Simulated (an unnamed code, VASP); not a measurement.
## One calculation of RbPd, two programs

```xyz
4
Lattice="5.2798 0.0000 -0.0486 0.0000 4.7733 0.0000 -2.5925 0.0000 5.6910" Properties=species:S:1:pos:R:3 pbc="T T T"
Rb   -1.2830    1.1933    4.4957
Rb    3.9704    3.5800    1.1468
Pd    1.3376    1.1933    2.3467
Pd    1.3497    3.5800    3.2958
```

Change from the starting cell: the structure that the rattled cell fell into.

Alike in both runs: functional PBE; k mesh 10 × 10 × 8; occupations gaussian, width 0.1 eV; no spin polarisation.

The unnamed code relaxed the structure, and its values are those at the end. VASP's run is a single point on that final structure, the one shown.

|  | VASP | unnamed code |
| --- | --- | --- |
| version | VASP 6.6.1 | unnamed code |
| potentials or method | VASP PAW PBE potentials, release 64 (Rb_sv, Pd) | scalar-relativistic, plane waves, PAW |
| plane-wave cutoff (eV) | 500 | 420 |
| valence electrons in the cell | 38 | 54 |

```csv
,VASP,unnamed code,unnamed code less VASP
gap on the k mesh at the Fermi level (eV),none,none,-
pressure (GPa),0.0,0.0,-0.01
rms of the force components (eV/Å),0.003,0.002,-0.0008
```

A gap of «none» marks a metal or a gap that the smearing closes. VASP's potentials hold 38 valence electrons a cell and the unnamed code's 54, so a difference there can come from the potentials and not from the codes.

Cost of the runs:

|  | unnamed code | VASP |
| --- | --- | --- |
| wall time | 5.1 min | not given |
| run on | 1 thread | 1 core |
| processor | Arm Neoverse V1 | Intel Xeon 6975P-C (Granite Rapids) |
| launch command | `dft run input.yaml --threads 1 --pin off --max-ram 2048MiB --backend cpu --events-out ev --progress --plain --runs-dir out` | `mpirun -np 1 vasp_std > vasp.out` |

Each run was timed once on a host shared with other jobs, which can slow it. The unnamed code's time covers its whole relaxation, of 5 steps. The unnamed code was a development build. These times show the scale of the cost.
